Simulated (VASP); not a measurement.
A run of VASP 6.6.1 is set up as follows.

The input INCAR:

```
SYSTEM = BF3
ALGO = Normal ; DIPOL = 0.5 0.5 0.721
EDIFF = 1E-6 ; ENCUT = 520
GGA = PE ; GGA_COMPAT = .FALSE.
IDIPOL = 3 ; ISIF = 2
ISMEAR = 0 ; IVDW = 12
LASPH = .TRUE. ; LCHARG = .FALSE.
LDIPOL = .TRUE. ; LREAL = .FALSE.
LWAVE = .FALSE. ; NBANDS = 20
NELM = 120 ; NELMDL = -8
PREC = Accurate ; SIGMA = 0.1
```

The input KPOINTS:

```
k-points
0
G
  4 4 1
  0 0 0
```

File POSCAR:

```
BF3
1.0
    5.8027911561      0.0000000000      0.0000000000
   -2.9013955780      5.0253645540      0.0000000000
    0.0000000000      0.0000000000     22.7379591388
B F
1 3
Direct
    0.1666666667      0.3333333333      0.7211254782
   -0.0466139572      0.0924324357      0.7215752885
    0.1390463930      0.5466139572      0.7215752885
    0.4075675643      0.3609536070      0.7215752885
```

Potentials or basis: VASP PAW PBE potentials, release 64 (B, F).

Run with:

```console
$ cat potpaw_PBE.64/B/POTCAR potpaw_PBE.64/F/POTCAR > POTCAR
$ mpirun -np 1 vasp_std > vasp.out
```

(1) What does it give for the gap between the frontier levels?

(2) Estimate the largest force.

## Answers

(1) 8.37 eV (least direct gap 8.41 eV).

(2) 0.193 eV/Å.

The PBE+D3(BJ) single point behind this (4 atoms in its input) needed 4 min on one MPI rank of Intel Xeon 8259CL. The host was shared with other jobs.
